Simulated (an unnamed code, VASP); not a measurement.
SnO2: VASP beside the unnamed code

The input INCAR:

```
PREC = Accurate
ENCUT = 520
EDIFF = 1E-6
ISMEAR = 0
SIGMA = 0.05
LREAL = False
LASPH = True
NELM = 60
ALGO = Normal
ISIF = 2
LWAVE = False
LCHARG = False
GGA = PE
IVDW = 12
NBANDS = 35
```

KPOINTS

```
regular mesh
0
Gamma
  12 12 4
```

POSCAR

```
SnO2
1.0
    3.2379445286      0.0000000000      0.0000000000
   -1.6189722643      2.8041422179      0.0000000000
    0.0000000000      0.0000000000     10.4224714788
Sn O
2 4
Direct
   -0.1949774738      0.0000000000      0.5000000000
    0.1949774738      0.0000000000      0.0000000000
    0.4692382690      0.3333333333      0.4018520904
    0.8640950643      0.3333333333      0.0981479096
    0.1359049357      0.6666666667      0.5981479096
    0.5307617310      0.6666666667      0.9018520904
```

Input for the unnamed code:

```yaml
crystal:
  lattice:
    - [3.2379445286, 0.0, 0.0]
    - [-1.6189722643, 2.8041422179, 0.0]
    - [0.0, 0.0, 10.4224714788]
  atoms:
    - { symbol: Sn, position: [-0.1949774738, 0.0, 0.5] }
    - { symbol: Sn, position: [0.1949774738, 0.0, 0.0] }
    - { symbol: O, position: [0.469238269, 0.3333333333, 0.4018520904] }
    - { symbol: O, position: [0.8640950643, 0.3333333333, 0.0981479096] }
    - { symbol: O, position: [0.1359049357, 0.6666666667, 0.5981479096] }
    - { symbol: O, position: [0.530761731, 0.6666666667, 0.9018520904] }
basis:
  ecutwfc: 520.0
kpoints:
  mp_grid: { grid: [12, 12, 4] }
hamiltonian:
  xc: pbe
  pseudopotentials: { kind: paw, paw: { folder: soft_1 } }
  dispersion: d3bj
scf:
  occupations: { method: gaussian, width: 0.05 }
output:
  forces: true
  stress: true
  eigenvalues: true
  write_density: true
  write_potential: true
  elf: true
  volumetric_format: npy
```

Change from the starting cell: mode 1 frozen in at -0.634 Å, equal normal strain along x, y and z +0.0083.

Alike in both runs: task single point; functional PBE; dispersion D3(BJ); k mesh 12 × 12 × 4; occupations gaussian, width 0.05 eV; no spin polarisation.

|  | VASP | unnamed code |
| --- | --- | --- |
| version | VASP 6.6.1 | unnamed code |
| potentials or method | VASP PAW PBE potentials, release 64 (Sn_d, O) | scalar-relativistic, plane waves, PAW |
| plane-wave cutoff (eV) | 520 | 520 |
| valence electrons in the cell | 52 | 52 |

The unnamed code gave:

- gap on the k mesh at the Fermi level (eV): 2.05
- least direct gap on the mesh (eV): 2.33
- pressure (GPa): -3.4
- traceless stress, the component that is largest in VASP (GPa): -0.36
- rms of the force components (eV/Å): 0.111

Task: What did VASP give for the same quantities?

Result: gap on the k mesh at the Fermi level (eV): 2.02; least direct gap on the mesh (eV): 2.31; pressure (GPa): -2.9; traceless stress, the component that is largest in VASP (GPa): -0.20; rms of the force components (eV/Å): 0.088.

Atom by atom the forces differ by 0.026 eV/Å (rms over components).

Run times:

- unnamed code: 60 s of wall time on 2 threads of an Arm Neoverse N1, started by `dft run input.yaml --threads 2 --pin off --max-ram 4096MiB --backend cpu --events-out ev --progress --plain --runs-dir out`.

Each time is that of a single run on a host shared with other jobs, which can slow it. A run may also have computed things that aren't shown. The unnamed code was a development build.
